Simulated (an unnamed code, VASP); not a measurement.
## CoO: VASP beside the unnamed code

File INCAR:

```
PREC = Accurate
ENCUT = 520
EDIFF = 1E-6
ISMEAR = -1
SIGMA = 0.05
LREAL = False
LASPH = True
NELM = 150
ALGO = Normal
ISIF = 2
LWAVE = False
LCHARG = False
ISPIN = 2
MAGMOM = 2 -1 0 0
LORBIT = 11
LMAXMIX = 4
GGA = PE
NBANDS = 27
```

The input KPOINTS:

```
Automatic mesh
0
Gamma
  10 10 5
```

POSCAR

```
CoO
1.0
    3.1976457435      0.0000000000      0.0000000000
   -1.5988228718      2.7692424462      0.0000000000
    0.0000000000      0.0000000000      5.2287097100
Co O
2 2
Direct
    0.3333333333      0.6666666667      0.5033624100
    0.0000000000      0.0000000000      0.0034741400
    0.3333333333      0.6666666667      0.8715556000
    0.0000000000      0.0000000000      0.3716088500
```

Contents of input.yaml:

```yaml
crystal:
  lattice:
    - [3.1976457435, 0.0, 0.0]
    - [-1.5988228718, 2.7692424462, 0.0]
    - [0.0, 0.0, 5.22870971]
  atoms:
    - { symbol: Co, position: [0.3333333333, 0.6666666667, 0.50336241], spin: 2.0 }
    - { symbol: Co, position: [0.0, 0.0, 0.00347414], spin: -1.0 }
    - { symbol: O, position: [0.3333333333, 0.6666666667, 0.8715556] }
    - { symbol: O, position: [0.0, 0.0, 0.37160885] }
hamiltonian:
  xc: pbe
  pseudopotentials: { kind: paw }
magnetization:
  spin_polarized: true
kpoints:
  mp_grid: { grid: [10, 10, 5] }
scf:
  occupations: { method: fermi_dirac, width: 0.05 }
output:
  forces: true
  stress: true
  eigenvalues: true
  write_density: true
  write_potential: true
  elf: true
  volumetric_format: npy
```

Alike in both runs: task single point; functional PBE; k mesh 10 × 10 × 5; occupations fermi-dirac, width 0.05 eV; collinear spin.

|  | VASP | unnamed code |
| --- | --- | --- |
| version | VASP 6.6.1 | unnamed code |
| potentials or method | VASP PAW PBE potentials, release 64 (Co, O) | unnamed-code PAW |
| plane-wave cutoff (eV) | 520 | 420 |
| valence electrons in the cell | 30 | 46 |

```tsv
	VASP	unnamed code	unnamed code less VASP
pressure (GPa)	-0.7	-0.6	+0.08
traceless stress, the component that is largest in VASP (GPa)	0.50	0.55	+0.049
rms of the force components (eV/Å)	0.096	0.098	+0.0014
net moment per atom (μB)	0.00	0.00	0.000
size of the moment on the site where the two differ most (μB)	2.30	2.13	-0.162
```

Site moments also hang on the region over which each program counts them. Atom by atom the forces differ by 0.002 eV/Å (rms over components). With one functional, cell and mesh, what is left measures potentials, basis and numerics. VASP's potentials hold 30 valence electrons a cell and the unnamed code's 46, so a difference there can come from the potentials and not from the codes.

Time and hardware:

|  | VASP | unnamed code |
| --- | --- | --- |
| wall time | not given | 20 s |
| run on | 1 core | 2 threads |
| processor | Intel Xeon Platinum 8488C (Sapphire Rapids) | Intel Xeon Platinum 8259CL (Skylake/Cascade Lake) |
| launch command | `mpirun -np 1 vasp_std > vasp.out` | `dft run input.yaml --threads 2 --pin off --max-ram 5632MiB --backend cpu --events-out ev --progress --plain --runs-dir out` |

Each time is that of a single run on a host shared with other jobs, which can slow it. A run may also have computed things that aren't shown. The unnamed code was a development build. These times show the scale of the cost.
